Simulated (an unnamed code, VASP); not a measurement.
**BP: VASP beside the unnamed code**

```xyz
2
Lattice="0.0000 2.2453 2.2453 2.2453 0.0000 2.2453 2.2453 2.2453 0.0000" Properties=species:S:1:pos:R:3 pbc="T T T"
B     0.0000    0.0000    0.0000
P     3.3680    3.3680    3.3680
```

Alike in both runs: functional LDA; k mesh 10 × 10 × 10; occupations gaussian, width 0.02 eV; no spin polarisation.

The unnamed code relaxed the structure, and its values are those at the end. VASP's run is a single point on that final structure, the one shown.

|  | VASP | unnamed code |
| --- | --- | --- |
| version | VASP 6.6.1 | unnamed code |
| potentials or method | VASP PAW LDA potentials, release 64 (B, P), cutoff 500 eV | scalar-relativistic, plane waves, PAW |
| valence electrons in the cell | 8 | 8 |

|  | VASP | unnamed code | unnamed code less VASP |
| --- | --- | --- | --- |
| gap on the k mesh at the Fermi level (eV) | 1.15 | 1.15 | -0.001 |
| least direct gap on the mesh (eV) | 3.43 | 3.43 | -0.003 |
| pressure (GPa) | -0.1 | 0.0 | +0.12 |

LDA's correlation is that of Perdew and Zunger in VASP and of Perdew and Wang (1992) in the unnamed code.

Run times:

|  | VASP | unnamed code |
| --- | --- | --- |
| wall time | not given | 4.2 s |
| run on | 1 core | 2 threads |
| processor | Intel Xeon 6975P-C | Intel Xeon Platinum 8488C (Sapphire Rapids) |
| launch command | `mpirun -np 1 vasp_std > vasp.out` | `dft run input.yaml --threads 2 --pin off --max-ram 5120MiB --backend cpu --events-out ev --progress --plain --runs-dir out` |

Each time is that of a single run on a host shared with other jobs, which can slow it. The unnamed code's time covers its whole relaxation, of 7 steps. The unnamed code was a development build.
